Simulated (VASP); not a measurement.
Crystal: NaI.

```
Na I
1.0
     4.04054    0.00000    0.00000
     0.00000    4.04054    0.00000
     0.00000    0.00000    4.04054
Na I
1 1
Direct
  0.00000 0.00000 0.00000
  0.50000 0.50000 0.50000
```

Base run:

```yaml
Program: VASP 6.6.1
Functional: PBEsol
Potentials_or_basis: VASP PAW PBE potentials, release 64 (Na_pv, I)
Cutoff: 500 eV
k_mesh: 4 × 4 × 4
Occupations: fermi-dirac, width 0.001 eV
Spin: no spin polarisation
```

Its results: band gap on the k mesh 2.19 eV (least direct gap 2.72 eV); pressure -0.4 GPa.

**Question.** After a change of settings the same cell gave: band gap on the k mesh 2.73 eV (least direct gap 3.19 eV); pressure 0.2 GPa. Which change was it?
A. occupations from fermi-dirac, width 0.001 eV to gaussian, width 0.01 eV; further incar settings from ALGO = Normal; EDIFF = 1e-06; NBANDS = 14 to ALGO = Normal; EDIFF = 1e-06; NBANDS = 14; ISYM = 0
B. k mesh from 4 × 4 × 4 to 2 × 2 × 2; occupations from fermi-dirac, width 0.001 eV to gaussian, width 0.01 eV
C. functional from PBEsol to PBE-based screened hybrid with 15 % exact exchange; cutoff from 500 eV to 400 eV; occupations from fermi-dirac, width 0.001 eV to gaussian, width 0.01 eV
D. occupations from fermi-dirac, width 0.001 eV to gaussian, width 0.5 eV

**Answer.** C.

Caveats: the structure was generated, so it needn't be the stable form of NaI; the PAW data sets were made with another functional, which shifts forces and pressure a little; spin-orbit coupling is left out, which moves the levels of the heavy elements.

Timing: 10 timed runs behind this (inputs of 2 atoms) took 5.7 s to 3.3 min of wall time each (median 9 s), on one MPI rank of AMD EPYC 7R13 (Zen 3). Of these: PBEsol+D3(BJ) single point, 8.1 s; PBEsol single point (6 runs), 5.7 to 20 s each. Launch command: `mpirun -np 1 vasp_std > vasp.out`. Each time covers all that its run computed. The hosts were shared, so the times are rough.
